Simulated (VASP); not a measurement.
# NbTe7 in VASP: further runs

Runs on NbTe7. Level: PBE. Tasks: single point.

Everything below comes from runs of VASP 6.6.1. Logs are shortened: lines on timing, memory, paths and dates and some standing lists are left out, and cuts for length are marked.

## 1. The cell of the first run

Symmetry: Fm-3m, No. 225, cubic system. The conventional cell has a = 9.503 Å, b = 9.503 Å, c = 9.503 Å, α = 90.00°, β = 90.00°, γ = 90.00°. Nb (site symmetry m-3m) has 12 Te at 3.36 Å within 4.4 Å. Within 4.4 Å of Te (site symmetry m-3m) lie 12 Te at 3.36 Å. Te (site symmetry mmm) has 2 Nb at 3.36 Å and 10 Te at 3.36 Å within 4.4 Å.

The cell was generated, and may not be a known phase.

## 2. Single point, PBE

INCAR

```
  PREC = Accurate
  ENCUT = 500
  EDIFF = 1E-6
  ISMEAR = 0
  SIGMA = 0.2
  LREAL = F
  LASPH = T
  NELM = 120
  ALGO = Normal
  ISIF = 2
  LWAVE = F
  LCHARG = T
  GGA = PE
  LELF = T
  LVHAR = T
  NBANDS = 38
  GGA_COMPAT = F
```

KPOINTS

```
Automatic mesh
0
Gamma
  3 3 3
```

POSCAR

```
NbTe7
1.0
    0.0000000000      4.7517189918      4.7517189918
    4.7517189918      0.0000000000      4.7517189918
    4.7517189918      4.7517189918      0.0000000000
Nb Te
1 7
Direct
    0.0000000000      0.0000000000      0.0000000000
    0.5000000000      0.5000000000      0.5000000000
    0.5000000000      0.0000000000      0.0000000000
    0.5000000000      0.0000000000      0.5000000000
    0.0000000000      0.5000000000      0.5000000000
    0.0000000000      0.5000000000      0.0000000000
    0.5000000000      0.5000000000      0.0000000000
    0.0000000000      0.0000000000      0.5000000000
```

Potentials or basis: VASP PAW PBE potentials, release 64 (Nb_sv, Te).

Launch:

```
> cat potpaw_PBE.64/Nb_sv/POTCAR potpaw_PBE.64/Te/POTCAR > POTCAR
> mpirun -np 1 vasp_std > vasp.out
```

OUTCAR:

```text
PREC = Accurate
   ENCUT = 500
   EDIFF = 1E-6
   ISMEAR = 0
   LREAL = F
   LASPH = T
   NELM = 120
   ISIF = 2
   GGA = PE

 ion  position               nearest neighbor table
   1  0.000  0.000  0.000-   3 3.36   6 3.36   8 3.36   4 3.36   5 3.36   8 3.36   5 3.36   6 3.36
                             7 3.36   3 3.36   4 3.36   7 3.36
   2  0.500  0.500  0.500-   4 3.36   5 3.36   7 3.36   3 3.36   6 3.36   7 3.36   3 3.36   4 3.36
                             8 3.36   5 3.36   6 3.36   8 3.36
   3  0.500  0.000  0.000-   1 3.36   4 3.36   7 3.36   2 3.36   4 3.36   8 3.36   2 3.36   6 3.36
                             7 3.36   1 3.36   6 3.36   8 3.36
   4  0.500  0.000  0.500-   2 3.36   3 3.36   8 3.36   1 3.36   3 3.36   7 3.36   2 3.36   5 3.36
                             7 3.36   1 3.36   5 3.36   8 3.36
   5  0.000  0.500  0.500-   2 3.36   6 3.36   8 3.36   1 3.36   6 3.36   7 3.36   1 3.36   4 3.36
                             8 3.36   2 3.36   4 3.36   7 3.36
   6  0.000  0.500  0.000-   1 3.36   5 3.36   7 3.36   2 3.36   5 3.36   8 3.36   1 3.36   3 3.36
                             8 3.36   2 3.36   3 3.36   7 3.36
   7  0.500  0.500  0.000-   2 3.36   3 3.36   6 3.36   2 3.36   4 3.36   5 3.36   1 3.36   3 3.36
                             4 3.36   1 3.36   5 3.36   6 3.36
   8  0.000  0.000  0.500-   1 3.36   4 3.36   5 3.36   1 3.36   3 3.36   6 3.36   2 3.36   5 3.36
                             6 3.36   2 3.36   3 3.36   4 3.36

  LATTYP: Found a face centered cubic cell.
 ALAT       =     9.5034379836

  Lattice vectors:

 A1 = (   0.0000000000,   4.7517189918,   4.7517189918)
 A2 = (   4.7517189918,   0.0000000000,   4.7517189918)
 A3 = (   4.7517189918,   4.7517189918,   0.0000000000)

Analysis of symmetry for initial positions (statically):
=====================================================================
 Subroutine PRICEL returns:
 Original cell was already a primitive cell.

 Routine SETGRP: Setting up the symmetry group for a
 face centered cubic supercell.

 Subroutine GETGRP returns: Found 48 space group operations
 (whereof 48 operations were pure point group operations)
 out of a pool of 48 trial point group operations.

The static configuration has the point symmetry O_h .

Analysis of symmetry for dynamics (positions and initial velocities):
=====================================================================
 Subroutine PRICEL returns:
 Original cell was already a primitive cell.

 Routine SETGRP: Setting up the symmetry group for a
 face centered cubic supercell.

 Subroutine GETGRP returns: Found 48 space group operations
 (whereof 48 operations were pure point group operations)
[... 101 lines left out ...]
   POTIM  = 0.5000    time-step for ionic-motion
   TEBEG  =    0.0;   TEEND  =   0.0 temperature during run
   PSTRESS=    0.0 pullay stress
   NELECT =      55.0000    total number of electrons
   NUPDOWN=      -1.0000    fix difference up-down
   EMIN   =  10.00;   EMAX   =-10.00  energy-range for DOS
   EFERMI =   0.00;   METHOD = LEGACY
   ISMEAR =     0;   SIGMA  =   0.20  broadening in eV -4-tet -1-fermi 0-gaus
   EFERMI_NEDOS =   21; number of points for ismear=-14 and -15
   IALGO  =     38    algorithm
   IMIX   =      4    mixing-type and parameters
     AMIX     =   0.40;   BMIX     =  1.00
     AMIX_MAG =   1.60;   BMIX_MAG =  1.00
  volume/ion in A,a.u.               =      26.82       181.00
  Fermi-wavevector in a.u.,A,eV,Ry     =   1.039924  1.965172 14.713914  1.081442
  Thomas-Fermi vector in A             =   2.174476
   LORBIT       =      0    0 simple, 1 ext, 2 COOP (PROOUT), +10 PAW based schemes
   GGA     = PE    functional components
   LHFCALC =     F    Hartree Fock is set to
   AEXX    =    0.0000 exact exchange contribution
   IVDW    =     0    specifies the selected vdW correction
   LEPSILON=     F    determine dielectric tensor
   LRPA    =     F    only Hartree local field effects (RPA)
 non-spin polarized calculation
 Gauss-broadening in eV      SIGMA  =   0.20
  energy-cutoff  :      500.00
  volume of cell :      214.58
 maximum number of plane-waves:      5577
 NGX is ok and might be reduce to    50

 number of electron      55.0000004 magnetization

 Free energy of the ion-electron system (eV)
  ---------------------------------------------------
  ext. energy  EPLUGINS =         0.00000000
  ---------------------------------------------------
  free energy    TOTEN  =       -27.69485419 eV

  energy without entropy =      -27.45738901  energy(sigma->0) =      -27.57612160

 E-fermi :   8.6256     XC(G=0): -10.3689

 val. band max:        8.5942500671   @ k =   0.0000   0.0000   0.0000
 cond. band min:       8.6505309818   @ k =   0.3333   0.3333   0.0000
 fundamental gap:      0.0562809147
 Fermi energy:         8.6255721179

 k-point     1 :       0.0000    0.0000    0.0000
  band No.  band energies     occupation
      1     -47.0829      2.00000
      2     -23.1049      2.00000
      3     -23.1049      2.00000
      4     -23.1049      2.00000
      5      -5.5123      2.00000
      6      -2.6944      2.00000
[... 153 lines left out ...]
     37      10.7372      0.00000
     38      12.2214      0.00000

------------------------ aborting loop because EDIFF is reached ----------------------------------------

  FORCE on cell =-STRESS in cart. coord.  units (eV):
  Direction    XX          YY          ZZ          XY          YZ          ZX
  --------------------------------------------------------------------------------------
  -------------------------------------------------------------------------------------
  Total       -0.6212794     -0.6212794     -0.6212794      0.0000000      0.0000000      0.0000000
  in kB       -4.6389027     -4.6389027     -4.6389027      0.0000000      0.0000000      0.0000000
  external PRESSURE =      -4.6389027 kB  Pullay stress =       0.0000000 kB

 VOLUME and BASIS-vectors are now :
 -----------------------------------------------------------------------------
  energy-cutoff  :      500.00
  volume of cell :      214.58
      direct lattice vectors                 reciprocal lattice vectors
     0.000000000  4.751718992  4.751718992    -0.105225078  0.105225078  0.105225078
     4.751718992  0.000000000  4.751718992     0.105225078 -0.105225078  0.105225078
     4.751718992  4.751718992  0.000000000     0.105225078  0.105225078 -0.105225078

 POSITION                                       TOTAL-FORCE (eV/Angst)
 -----------------------------------------------------------------------------------
      0.00000      0.00000      0.00000         0.000000      0.000000      0.000000
      4.75172      4.75172      4.75172         0.000000      0.000000      0.000000
      0.00000      2.37586      2.37586        -0.000000      0.000000      0.000000
      2.37586      4.75172      2.37586         0.000000     -0.000000      0.000000
      4.75172      2.37586      2.37586         0.000000      0.000000      0.000000
      2.37586      0.00000      2.37586         0.000000     -0.000000      0.000000
      2.37586      2.37586      4.75172         0.000000      0.000000     -0.000000
      2.37586      2.37586      0.00000         0.000000     -0.000000     -0.000000
 -----------------------------------------------------------------------------------
    total drift:                                0.000000      0.000000      0.000000

  FREE ENERGIE OF THE ION-ELECTRON SYSTEM (eV)
  ---------------------------------------------------
  free  energy   TOTEN  =       -27.6948541919 eV

  energy  without entropy=      -27.4573890144  energy(sigma->0) =      -27.57612160
```

It took 80 s on 1 thread of Intel Xeon (Emerald Rapids), shared host; peak memory 0.34 GiB.

What came out:

* Free energy: -27.6949 eV
* Pressure: -0.5 GPa
* Band gap on the k mesh: zero (an odd number of electrons rules out a gap without spin polarisation)

Caveat: the k points lie up to 0.38 Å⁻¹ apart, too coarse for converged energies and pressures of a metal; spin-orbit coupling is left out, which moves the levels of the heavy elements; an odd number of electrons without spin polarisation forces a metal; a magnetic or distorted state may lie lower.

## 3. Single point, PBE

This run uses another cell than the first one, of 26.68 Å³/atom.

INCAR

```
SYSTEM = NbTe7
  PREC = Accurate
  ENCUT = 500
  EDIFF = 1E-6
  ISMEAR = 0
  SIGMA = 0.2
  LREAL = .FALSE.
  LASPH = .TRUE.
  NELM = 120
  ALGO = Normal
  ISIF = 2
  LWAVE = .FALSE.
  LCHARG = .FALSE.
  GGA = PE
  NBANDS = 38
  GGA_COMPAT = .FALSE.
```

KPOINTS

```
Automatic mesh
0
G
  3 3 3
  0 0 0
```

POSCAR

```
NbTe7
1.0
    0.0000000000      4.7432471478      4.7432471478
    4.7432471478      0.0000000000      4.7432471478
    4.7432471478      4.7432471478      0.0000000000
Nb Te
1 7
Direct
    0.7500000000      0.7500000000      0.7500000000
    0.2500000000      0.2500000000      0.2500000000
    0.2498735775      0.7501264225      0.7501264225
    0.7501264225      0.2498735775      0.2498735775
    0.7501264225      0.2498735775      0.7501264225
    0.2498735775      0.7501264225      0.2498735775
    0.7501264225      0.7501264225      0.2498735775
    0.2498735775      0.2498735775      0.7501264225
```

Potentials or basis: VASP PAW PBE potentials, release 64 (Nb_sv, Te).

Launch:

```
> cat potpaw_PBE.64/Nb_sv/POTCAR potpaw_PBE.64/Te/POTCAR > POTCAR
> mpirun -np 1 vasp_std > vasp.out
```

OUTCAR:

```text
SYSTEM = NbTe7
   PREC = Accurate
   ENCUT = 500
   EDIFF = 1E-6
   ISMEAR = 0
   LREAL = .FALSE.
   LASPH = .TRUE.
   NELM = 120
   ISIF = 2
   GGA = PE

 ion  position               nearest neighbor table
   1  0.750  0.750  0.750-   3 3.35   5 3.35   4 3.35   6 3.35   4 3.35   5 3.35   3 3.35   6 3.35
                             8 3.35   7 3.35   7 3.35   8 3.35
   2  0.250  0.250  0.250-   4 3.35   5 3.35   3 3.35   6 3.35   3 3.35   5 3.35   4 3.35   6 3.35
                             8 3.35   7 3.35   7 3.35   8 3.35
   3  0.250  0.750  0.750-   5 3.35   6 3.35   7 3.35   8 3.35   1 3.35   1 3.35   2 3.35   2 3.35
                             5 3.36   6 3.36   7 3.36   8 3.36
   4  0.750  0.250  0.250-   5 3.35   6 3.35   7 3.35   8 3.35   1 3.35   2 3.35   1 3.35   2 3.35
                             7 3.36   6 3.36   8 3.36   5 3.36
   5  0.750  0.250  0.750-   3 3.35   4 3.35   7 3.35   8 3.35   1 3.35   1 3.35   2 3.35   2 3.35
                             4 3.36   3 3.36   7 3.36   8 3.36
   6  0.250  0.750  0.250-   3 3.35   4 3.35   7 3.35   8 3.35   1 3.35   2 3.35   1 3.35   2 3.35
                             4 3.36   7 3.36   8 3.36   3 3.36
   7  0.750  0.750  0.250-   3 3.35   4 3.35   5 3.35   6 3.35   1 3.35   1 3.35   2 3.35   2 3.35
                             4 3.36   3 3.36   5 3.36   6 3.36
   8  0.250  0.250  0.750-   3 3.35   4 3.35   5 3.35   6 3.35   1 3.35   2 3.35   1 3.35   2 3.35
                             3 3.36   6 3.36   4 3.36   5 3.36

  LATTYP: Found a face centered cubic cell.
 ALAT       =     9.4864942956

  Lattice vectors:

 A1 = (   0.0000000000,   4.7432471478,   4.7432471478)
 A2 = (   4.7432471478,   0.0000000000,   4.7432471478)
 A3 = (   4.7432471478,   4.7432471478,   0.0000000000)

Analysis of symmetry for initial positions (statically):
=====================================================================
 Subroutine PRICEL returns:
 Original cell was already a primitive cell.

 Routine SETGRP: Setting up the symmetry group for a
 face centered cubic supercell.

 Subroutine GETGRP returns: Found 24 space group operations
[... 133 lines left out ...]
   GGA     = PE    functional components
   LHFCALC =     F    Hartree Fock is set to
   AEXX    =    0.0000 exact exchange contribution
   IVDW    =     0    specifies the selected vdW correction
   LEPSILON=     F    determine dielectric tensor
   LRPA    =     F    only Hartree local field effects (RPA)
 non-spin polarized calculation
 Gauss-broadening in eV      SIGMA  =   0.20
  energy-cutoff  :      500.00
  volume of cell :      213.43
 maximum number of plane-waves:      5521
 NGX is ok and might be reduce to    50

 number of electron      55.0000003 magnetization

 Free energy of the ion-electron system (eV)
  ---------------------------------------------------
  ext. energy  EPLUGINS =         0.00000000
  ---------------------------------------------------
  free energy    TOTEN  =       -27.69674464 eV

  energy without entropy =      -27.46085865  energy(sigma->0) =      -27.57880165

 E-fermi :   8.7017     XC(G=0): -10.3933

 val. band max:        8.6693068159   @ k =   0.0000   0.0000   0.0000
 cond. band min:       8.7255017239   @ k =   0.3333   0.3333   0.0000
 fundamental gap:      0.0561949080
 Fermi energy:         8.7016509114

 k-point     1 :       0.0000    0.0000    0.0000
  band No.  band energies     occupation
      1     -46.9980      2.00000
      2     -23.0213      2.00000
      3     -23.0213      2.00000
      4     -23.0213      2.00000
      5      -5.4804      2.00000
      6      -2.6360      2.00000
[... 153 lines left out ...]
     37      10.8310      0.00000
     38      12.3135      0.00000

------------------------ aborting loop because EDIFF is reached ----------------------------------------

  FORCE on cell =-STRESS in cart. coord.  units (eV):
  Direction    XX          YY          ZZ          XY          YZ          ZX
  --------------------------------------------------------------------------------------
  -------------------------------------------------------------------------------------
  Total       -0.1613295     -0.1613295     -0.1613295     -0.0000000      0.0000000     -0.0000000
  in kB       -1.2110639     -1.2110639     -1.2110639     -0.0000000      0.0000000     -0.0000000
  external PRESSURE =      -1.2110639 kB  Pullay stress =       0.0000000 kB

 VOLUME and BASIS-vectors are now :
 -----------------------------------------------------------------------------
  energy-cutoff  :      500.00
  volume of cell :      213.43
      direct lattice vectors                 reciprocal lattice vectors
     0.000000000  4.743247148  4.743247148    -0.105413019  0.105413019  0.105413019
     4.743247148  0.000000000  4.743247148     0.105413019 -0.105413019  0.105413019
     4.743247148  4.743247148  0.000000000     0.105413019  0.105413019 -0.105413019

 POSITION                                       TOTAL-FORCE (eV/Angst)
 -----------------------------------------------------------------------------------
      7.11487      7.11487      7.11487        -0.000000      0.000000      0.000000
      2.37162      2.37162      2.37162        -0.000000      0.000000      0.000000
      7.11607      4.74325      4.74325        -0.008818     -0.000000      0.000000
      2.37042      4.74325      4.74325         0.008818     -0.000000      0.000000
      4.74325      7.11607      4.74325        -0.000000     -0.008818      0.000000
      4.74325      2.37042      4.74325        -0.000000      0.008818      0.000000
      4.74325      4.74325      7.11607        -0.000000     -0.000000     -0.008818
      4.74325      4.74325      2.37042        -0.000000     -0.000000      0.008818
 -----------------------------------------------------------------------------------
    total drift:                                0.000000      0.000000      0.000000

  FREE ENERGIE OF THE ION-ELECTRON SYSTEM (eV)
  ---------------------------------------------------
  free  energy   TOTEN  =       -27.6967446367 eV

  energy  without entropy=      -27.4608586548  energy(sigma->0) =      -27.57880165
```

OSZICAR:

```text
N       E                     dE             d eps       ncg     rms          rms(c)
DAV:   1     0.336449637634E+03    0.33645E+03   -0.21994E+04   304   0.119E+03
DAV:   2     0.153780576002E+01   -0.33491E+03   -0.32547E+03   402   0.286E+02
DAV:   3    -0.278116418574E+02   -0.29349E+02   -0.28656E+02   456   0.765E+01
DAV:   4    -0.293519736777E+02   -0.15403E+01   -0.15099E+01   496   0.181E+01
DAV:   5    -0.294022758710E+02   -0.50302E-01   -0.50196E-01   428   0.223E+00    0.218E+01
DAV:   6    -0.393692904987E+02   -0.99670E+01   -0.97827E+01   426   0.176E+01    0.238E+01
DAV:   7    -0.276242322872E+02    0.11745E+02   -0.32287E+01   416   0.271E+01    0.873E+00
DAV:   8    -0.276958733236E+02   -0.71641E-01   -0.20575E+00   358   0.482E+00    0.530E+00
DAV:   9    -0.277006461225E+02   -0.47728E-02   -0.11702E-01   438   0.165E+00    0.276E+00
DAV:  10    -0.276988481854E+02    0.17979E-02   -0.42958E-02   368   0.456E-01    0.191E+00
DAV:  11    -0.276970105083E+02    0.18377E-02   -0.14820E-02   404   0.281E-01    0.113E+00
DAV:  12    -0.276986167063E+02   -0.16062E-02   -0.15233E-02   360   0.176E-01    0.590E-01
DAV:  13    -0.276967660274E+02    0.18507E-02   -0.12470E-02   350   0.152E-01    0.160E-01
DAV:  14    -0.276967477483E+02    0.18279E-04   -0.29259E-04   392   0.618E-02    0.266E-02
DAV:  15    -0.276967480388E+02   -0.29058E-06   -0.13094E-04   380   0.203E-02    0.257E-02
DAV:  16    -0.276967452768E+02    0.27621E-05   -0.12721E-05   298   0.902E-03    0.964E-03
DAV:  17    -0.276967453664E+02   -0.89585E-07   -0.16254E-05   202   0.630E-03    0.660E-03
DAV:  18    -0.276967446367E+02    0.72963E-06   -0.20005E-06   152   0.406E-03
   1 F= -.27696745E+02 E0= -.27578802E+02  d E =-.235886E+00
```

stdout:

```text
POSCAR found type information on POSCAR NbTe
 POSCAR found :  2 types and       8 ions
 scaLAPACK will be used
 LDA part: xc-table for (Slater+PW92), standard interpolation
 POSCAR, INCAR and KPOINTS ok, starting setup
 FFT: planning ... GRIDC
 FFT: planning ... GRID_SOFT
 FFT: planning ... GRID
 WAVECAR not read
 entering main loop
```

Wall time 67 s (1 thread of Intel Xeon 8481C, shared host); peak memory 0.34 GiB.

Results:

- Free energy: -27.6967 eV
- Pressure: -0.1 GPa
- Largest force: 0.009 eV/Å
- Band gap on the k mesh: zero (an odd number of electrons rules out a gap without spin polarisation)

Forces on the atoms (eV/Å):
```
Nb   0.000  0.000  0.000
Te   0.000  0.000  0.000
Te  -0.009  0.000  0.000
Te   0.009  0.000  0.000
Te   0.000 -0.009  0.000
Te   0.000  0.009  0.000
Te   0.000  0.000 -0.009
Te   0.000  0.000  0.009
```

Caveat: the k points lie up to 0.38 Å⁻¹ apart, too coarse for converged energies and pressures of a metal; spin-orbit coupling is left out, which moves the levels of the heavy elements; an odd number of electrons without spin polarisation forces a metal; a magnetic or distorted state may lie lower.

The gap in the log of VASP goes by the Fermi energy; the results here count the filled bands.